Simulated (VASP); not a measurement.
# K3Pd (Pm-3m) in VASP: relaxation of cell and atoms with LDA

Aim: the relaxation of cell and atoms of K3Pd with LDA.

All numbers are computed with VASP 6.6.1; they aren't measurements. Logs are shortened: lines on timing, memory, paths and dates and some standing lists are left out, and cuts for length are marked.

### 1 The cell of the first run

The structure is cubic, space group Pm-3m (No. 221). Conventional cell: a = 5.445 Å, b = 5.445 Å, c = 5.445 Å, α = 90.00°, β = 90.00°, γ = 90.00°. K (site symmetry 4/mmm) has 8 K at 3.85 Å and 4 Pd at 3.85 Å within 5.1 Å. Within 5.1 Å of Pd (site symmetry m-3m) lie 12 K at 3.85 Å.

### 2 Relaxation of cell and atoms, LDA

File INCAR:

```
SYSTEM = K3Pd
  PREC = Accurate
  ENCUT = 500
  EDIFF = 1E-7
  ISMEAR = 1
  SIGMA = 0.05
  LREAL = .FALSE.
  LASPH = .TRUE.
  NELM = 120
  ALGO = Normal
  ISIF = 3
  LWAVE = .FALSE.
  LCHARG = .FALSE.
  GGA = CA
  IBRION = 2
  NSW = 80
  EDIFFG = -0.03
  GGA_COMPAT = .FALSE.
  NELMIN = 4
```

File KPOINTS:

```
regular mesh
0
G
  4 4 4
  0 0 0
```

File POSCAR:

```
K3Pd
1.0
    5.4450100000      0.0000000000      0.0000000000
    0.0000000000      5.4450100000      0.0000000000
    0.0000000000      0.0000000000      5.4450100000
K Pd
3 1
Direct
    0.5000000000      0.5000000000      0.0000000000
    0.5000000000      0.0000000000      0.5000000000
    0.0000000000      0.5000000000      0.5000000000
    0.0000000000      0.0000000000      0.0000000000
```

Potentials or basis: VASP PAW LDA potentials, release 64 (K_sv, Pd).

Command:

```
> cat potpaw_LDA.64/K_sv/POTCAR potpaw_LDA.64/Pd/POTCAR > POTCAR
> mpirun -np 1 vasp_std > vasp.out
```

OUTCAR:

```text
SYSTEM = K3Pd
   PREC = Accurate
   ENCUT = 500
   EDIFF = 1E-7
   ISMEAR = 1
   LREAL = .FALSE.
   LASPH = .TRUE.
   NELM = 120
   ISIF = 3
   GGA = CA
   IBRION = 2
   NSW = 80
   EDIFFG = -0.03
   NELMIN = 4

 ion  position               nearest neighbor table
   1  0.500  0.500  0.000-
   2  0.500  0.000  0.500-
   3  0.000  0.500  0.500-
   4  0.000  0.000  0.000-

  LATTYP: Found a simple cubic cell.
 ALAT       =     5.4450100000

  Lattice vectors:

 A1 = (   5.4450100000,   0.0000000000,   0.0000000000)
 A2 = (   0.0000000000,   5.4450100000,   0.0000000000)
 A3 = (   0.0000000000,   0.0000000000,   5.4450100000)

Analysis of symmetry for initial positions (statically):
=====================================================================
 Subroutine PRICEL returns:
 Original cell was already a primitive cell.

 Routine SETGRP: Setting up the symmetry group for a
 simple cubic supercell.

 Subroutine GETGRP returns: Found 48 space group operations
 (whereof 48 operations were pure point group operations)
 out of a pool of 48 trial point group operations.

The static configuration has the point symmetry O_h .

Analysis of symmetry for dynamics (positions and initial velocities):
=====================================================================
 Subroutine PRICEL returns:
 Original cell was already a primitive cell.

 Routine SETGRP: Setting up the symmetry group for a
 simple cubic supercell.

 Subroutine GETGRP returns: Found 48 space group operations
 (whereof 48 operations were pure point group operations)
 out of a pool of 48 trial point group operations.

The dynamic configuration has the point symmetry O_h .

 Subroutine INISYM returns: Found 48 space group operations
 (whereof 48 operations are pure point group operations),
 and found     1 'primitive' translations

----------------------------------------------------------------------------------------

                                     Primitive cell

  volume of cell :     161.4344

  direct lattice vectors                    reciprocal lattice vectors
     5.445010000  0.000000000  0.000000000     0.183654392  0.000000000  0.000000000
     0.000000000  5.445010000  0.000000000     0.000000000  0.183654392  0.000000000
     0.000000000  0.000000000  5.445010000     0.000000000  0.000000000  0.183654392

  length of vectors
     5.445010000  5.445010000  5.445010000     0.183654392  0.183654392  0.183654392

  position of ions in fractional coordinates (direct lattice)
     0.500000000  0.500000000  0.000000000
     0.500000000  0.000000000  0.500000000
     0.000000000  0.500000000  0.500000000
     0.000000000  0.000000000  0.000000000

  ion indices of the primitive-cell ions
   primitive index   ion index
                 1           1
                 2           2
                 3           3
                 4           4

----------------------------------------------------------------------------------------

 KPOINTS: regular mesh

Automatic generation of k-mesh.
 Grid dimensions read from file:
 generate k-points for:    4    4    4

 Generating k-lattice:

  Cartesian coordinates                     Fractional coordinates (reciprocal lattice)
     0.045913598  0.000000000  0.000000000     0.250000000  0.000000000  0.000000000
     0.000000000  0.045913598  0.000000000     0.000000000  0.250000000  0.000000000
     0.000000000  0.000000000  0.045913598     0.000000000  0.000000000  0.250000000

  Length of vectors
     0.045913598  0.045913598  0.045913598

  Shift w.r.t. Gamma in fractional coordinates (k-lattice)
     0.000000000  0.000000000  0.000000000

 Subroutine IBZKPT returns following result:
 ===========================================

 Found     10 irreducible k-points:

 Following reciprocal coordinates:
            Coordinates               Weight
  0.000000  0.000000  0.000000      1.000000
  0.250000  0.000000  0.000000      6.000000
  0.500000  0.000000  0.000000      3.000000
  0.250000  0.250000  0.000000     12.000000
  0.500000  0.250000  0.000000     12.000000
  0.500000  0.500000  0.000000      3.000000
  0.250000  0.250000  0.250000      8.000000
  0.500000  0.250000  0.250000     12.000000
  0.500000  0.500000  0.250000      6.000000
  0.500000  0.500000  0.500000      1.000000
   k-points           NKPTS =     10   k-points in BZ     NKDIM =     10   number of bands    NBANDS=     22
   number of dos      NEDOS =    301   number of ions     NIONS =      4
   total plane-waves  NPLWV =  64000
   dimension x,y,z NGX =    40 NGY =   40 NGZ =   40
   dimension x,y,z NGXF=    80 NGYF=   80 NGZF=   80
   ions per type =               3   1
   NGX,Y,Z   is equivalent  to a cutoff of  12.21, 12.21, 12.21 a.u.
   NGXF,Y,Z  is equivalent  to a cutoff of  24.43, 24.43, 24.43 a.u.
 SYSTEM =  K3Pd
   PREC   = accura    normal or accurate (medium, high low for compatibility)
   ISTART =      0    job   : 0-new  1-cont  2-samecut
   ICHARG =      2    charge: 1-file 2-atom 10-const
   ISPIN  =      1    spin polarized calculation?
   LNONCOLLINEAR =      F non collinear calculations
   LSORBIT =      F    spin-orbit coupling
   LASPH  =      T    aspherical Exc in radial PAW
   ENCUT  =  500.0 eV  36.75 Ry    6.06 a.u.   9.93  9.93  9.93*2*pi/ulx,y,z
   NELM   =    120;   NELMIN=  4; NELMDL= -5     # of ELM steps
   EDIFF  = 0.1E-06   stopping-criterion for ELM
   LREAL  =      F    real-space projection
   EDIFFG = -.3E-01   stopping-criterion for IOM
   NSW    =     80    number of steps for IOM
   IBRION =      2    ionic relax: 0-MD 1-quasi-New 2-CG
   NFREE  =      1    steps in history (QN), initial steepest desc. (CG)
   ISIF   =      3    stress and relaxation
   ISYM   =      2    0-nonsym 1-usesym 2-fastsym
   POTIM  = 0.5000    time-step for ionic-motion
   TEBEG  =    0.0;   TEEND  =   0.0 temperature during run
   PSTRESS=    0.0 pullay stress
   NELECT =      37.0000    total number of electrons
   NUPDOWN=      -1.0000    fix difference up-down
   EMIN   =  10.00;   EMAX   =-10.00  energy-range for DOS
   EFERMI =   0.00;   METHOD = LEGACY
   ISMEAR =     1;   SIGMA  =   0.05  broadening in eV -4-tet -1-fermi 0-gaus
   EFERMI_NEDOS =   21; number of points for ismear=-14 and -15
   IALGO  =     38    algorithm
   IMIX   =      4    mixing-type and parameters
     AMIX     =   0.40;   BMIX     =  1.00
     AMIX_MAG =   1.60;   BMIX_MAG =  1.00
  volume/ion in A,a.u.               =      40.36       272.35
  Fermi-wavevector in a.u.,A,eV,Ry     =   1.001867  1.893254 13.656677  1.003737
  Thomas-Fermi vector in A             =   2.134317
   LORBIT       =      0    0 simple, 1 ext, 2 COOP (PROOUT), +10 PAW based schemes
   GGA     = CA    functional components
   LHFCALC =     F    Hartree Fock is set to
   AEXX    =    0.0000 exact exchange contribution
   IVDW    =     0    specifies the selected vdW correction
   LEPSILON=     F    determine dielectric tensor
   LRPA    =     F    only Hartree local field effects (RPA)
 conjugate gradient relaxation of ions
 non-spin polarized calculation
 Methfessel and Paxton  Order N= 1 SIGMA  =   0.05
  energy-cutoff  :      500.00
  volume of cell :      161.43
 maximum number of plane-waves:      4130
 NGX is ok and might be reduce to    40

--------------------------------------- Ionic step        1  -------------------------------------------

 number of electron      37.0000014 magnetization

 Free energy of the ion-electron system (eV)
  ---------------------------------------------------
  ext. energy  EPLUGINS =         0.00000000
  ---------------------------------------------------
  free energy    TOTEN  =        -8.81139172 eV

  energy without entropy =       -8.81203336  energy(sigma->0) =       -8.81160560

------------------------ aborting loop because EDIFF is reached ----------------------------------------

  FORCE on cell =-STRESS in cart. coord.  units (eV):
  Direction    XX          YY          ZZ          XY          YZ          ZX
  --------------------------------------------------------------------------------------
  -------------------------------------------------------------------------------------
  Total       -1.7138643     -1.7138643     -1.7138643     -0.0000000      0.0000000     -0.0000000
  in kB      -17.0094775    -17.0094775    -17.0094775     -0.0000000      0.0000000     -0.0000000
  external PRESSURE =     -17.0094775 kB  Pullay stress =       0.0000000 kB

 VOLUME and BASIS-vectors are now :
 -----------------------------------------------------------------------------
  energy-cutoff  :      500.00
  volume of cell :      161.43
      direct lattice vectors                 reciprocal lattice vectors
     5.445010000  0.000000000  0.000000000     0.183654392  0.000000000  0.000000000
     0.000000000  5.445010000  0.000000000     0.000000000  0.183654392  0.000000000
     0.000000000  0.000000000  5.445010000     0.000000000  0.000000000  0.183654392
[... 77 lines left out ...]
 POSITION                                       TOTAL-FORCE (eV/Angst)
 -----------------------------------------------------------------------------------
      2.57667      2.57667     -0.00000        -0.000000      0.000000      0.000000
      2.57667      0.00000      2.57667         0.000000     -0.000000      0.000000
      0.00000      2.57667      2.57667         0.000000     -0.000000      0.000000
      0.00000      0.00000      0.00000         0.000000      0.000000      0.000000
 -----------------------------------------------------------------------------------
    total drift:                               -0.000000     -0.000000     -0.000000

  FREE ENERGIE OF THE ION-ELECTRON SYSTEM (eV)
  ---------------------------------------------------
  free  energy   TOTEN  =        -8.9883721204 eV

  energy  without entropy=       -8.9873758774  energy(sigma->0) =       -8.98804004

--------------------------------------- Ionic step        4  -------------------------------------------

 number of electron      36.9999998 magnetization

 Free energy of the ion-electron system (eV)
  ---------------------------------------------------
  ext. energy  EPLUGINS =         0.00000000
  ---------------------------------------------------
  free energy    TOTEN  =        -8.99427043 eV

  energy without entropy =       -8.99413748  energy(sigma->0) =       -8.99422611

 E-fermi :   1.8167     XC(G=0):  -8.5082

 val. band max:        1.8104087732   @ k =   0.2500   0.0000   0.0000
 cond. band min:       1.9554668581   @ k =   0.2500   0.2500   0.0000
 fundamental gap:      0.1450580849
 Fermi energy:         1.8166711473

 k-point     1 :       0.0000    0.0000    0.0000
  band No.  band energies     occupation
      1     -29.4844      2.00000
      2     -29.3614      2.00000
      3     -29.3614      2.00000
      4     -13.5013      2.00000
      5     -13.5013      2.00000
      6     -13.5013      2.00000
[... 14 lines left out ...]
     21       4.7649      0.00000
     22       5.0769      0.00000
[... 245 lines left out ...]
 POSITION                                       TOTAL-FORCE (eV/Angst)
 -----------------------------------------------------------------------------------
      2.54175      2.54175     -0.00000        -0.000000      0.000000      0.000000
      2.54175      0.00000      2.54175         0.000000     -0.000000      0.000000
      0.00000      2.54175      2.54175         0.000000     -0.000000      0.000000
      0.00000      0.00000      0.00000         0.000000      0.000000      0.000000
 -----------------------------------------------------------------------------------
    total drift:                                0.000000     -0.000000     -0.000000

  FREE ENERGIE OF THE ION-ELECTRON SYSTEM (eV)
  ---------------------------------------------------
  free  energy   TOTEN  =        -8.9942704258 eV

  energy  without entropy=       -8.9941374805  energy(sigma->0) =       -8.99422611

 reached required accuracy - stopping structural energy minimisation
```

Wall time 79 s (1 thread of Intel Xeon 8481C, shared host); peak memory 0.22 GiB.

What came out:

```yaml
Free_energy: -8.9943 eV
Relaxed_volume: 32.84 Å³/atom
Relaxed_cell: a = 5.083 Å, b = 5.083 Å, c = 5.083 Å, α = 90.00°, β = 90.00°, γ = 90.00°
Space_group_after_relaxing_to_0.1_Å: Pm-3m (No. 221)
Energy_gained_by_relaxing: 45.7 meV/atom
Ionic_steps: 4
Pressure_after_relaxing: 0.1 GPa
Band_gap_on_the_k_mesh: zero (an odd number of electrons rules out a gap without spin polarisation)
```

Step by step:
```csv
step,energy change (eV),largest force (eV/Å),pressure (GPa),volume (Å³)
1,0.0000,0.0000,-1.70,161.43
2,-0.0934,0.0000,-1.33,151.63
3,-0.1770,0.0000,-0.41,136.86
4,-0.1829,0.0000,0.09,131.37
```

Final structure:
```cif
data_structure
_symmetry_space_group_name_H-M 'P 1'
_symmetry_Int_Tables_number 1
_cell_length_a 5.0835
_cell_length_b 5.0835
_cell_length_c 5.0835
_cell_angle_alpha 90.000
_cell_angle_beta 90.000
_cell_angle_gamma 90.000
_cell_volume 131.37
loop_
_atom_site_label
_atom_site_type_symbol
_atom_site_fract_x
_atom_site_fract_y
_atom_site_fract_z
_atom_site_occupancy
K1 K 0.50000 0.50000 0.00000 1
K2 K 0.50000 0.00000 0.50000 1
K3 K 0.00000 0.50000 0.50000 1
Pd1 Pd 0.00000 0.00000 0.00000 1
```

Caveat: the volume moved by over 15 % at a fixed basis, so the end points are rough.

The gap in the log of VASP goes by the Fermi energy; the results here count the filled bands.